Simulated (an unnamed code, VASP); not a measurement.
## One calculation of AsI, two programs

INCAR

```
ALGO = Normal
EDIFF = 1E-6
EDIFFG = -0.04
ENCUT = 600
GGA = PE
IBRION = 2
ISIF = 3
ISMEAR = 0
LASPH = True
LCHARG = False
LREAL = False
LWAVE = False
NELM = 60
NSW = 90
PREC = Accurate
SIGMA = 0.1
```

Contents of KPOINTS:

```
k-points
0
Gamma
  6 6 4
```

POSCAR

```
AsI
1.0
    3.6974071557      0.0000000000      0.0000000000
    0.0000000000      3.6974071557      0.0000000000
    0.0000000000      0.0000000000      4.8462443791
As I
1 1
Direct
    0.5000000000      0.5000000000      0.5000000000
    0.0000000000      0.0000000000      0.0000000000
```

Input for the unnamed code:

```yaml
crystal:
  lattice:
    - [3.6974071557, 0.0, 0.0]
    - [0.0, 3.6974071557, 0.0]
    - [0.0, 0.0, 4.8462443791]
  atoms:
    - { symbol: As, position: [0.5, 0.5, 0.5] }
    - { symbol: I, position: [0.0, 0.0, 0.0] }
basis:
  ecutwfc: 420
kpoints:
  mp_grid: { grid: [6, 6, 4] }
hamiltonian:
  xc: pbe
scf:
  occupations: { method: gaussian, width: 0.1 }
  lower_state_search: "off"
output:
  forces: true
  stress: true
  eigenvalues: true
relax:
  adjacent_minimum: "off"
  f_tol: 0.04
  max_steps: 70
  cell: { stress_tol: 0.4 }
```

Alike in both runs: task relaxation of cell and atoms; functional PBE; k mesh 6 × 6 × 4; occupations gaussian, width 0.1 eV; no spin polarisation.

|  | VASP | unnamed code |
| --- | --- | --- |
| version | VASP 6.6.1 | unnamed code |
| potentials or method | VASP PAW PBE potentials, release 64 (As, I), cutoff 600 eV | scalar-relativistic, plane waves, PAW |
| valence electrons in the cell | 12 | 32 |

```csv
,VASP,unnamed code,unnamed code less VASP
"gap on the k mesh at the Fermi level, each at its own relaxed structure (eV)",none,none,-
relaxed volume (Å³/atom),25.86,25.83,-0.029
relaxed cell length with the largest relative difference (Å),3.856,3.835,-0.0203
```

A gap of «none» marks a metal or a gap that the smearing closes. VASP's potentials hold 12 valence electrons a cell and the unnamed code's 32, so a difference there can come from the potentials and not from the codes.

Spin-orbit coupling is off throughout. Noted on VASP's run: the volume moved by over 15 %.

How long it took:

|  | unnamed code | VASP |
| --- | --- | --- |
| wall time | 19 s | not given |
| run on | 1 thread | 1 core |
| processor | Arm Neoverse V1 | Intel Xeon Platinum 8259CL (Skylake/Cascade Lake) |
| launch command | `dft run input.yaml --threads 1 --pin off --max-ram 2560MiB --backend cpu --events-out ev --progress --plain --runs-dir out` | `mpirun -np 1 vasp_std > vasp.out` |

Each time is that of a single run on a host shared with other jobs, which can slow it. The unnamed code's time covers its whole relaxation, of 7 steps. The unnamed code was a development build. These times show the scale of the cost.
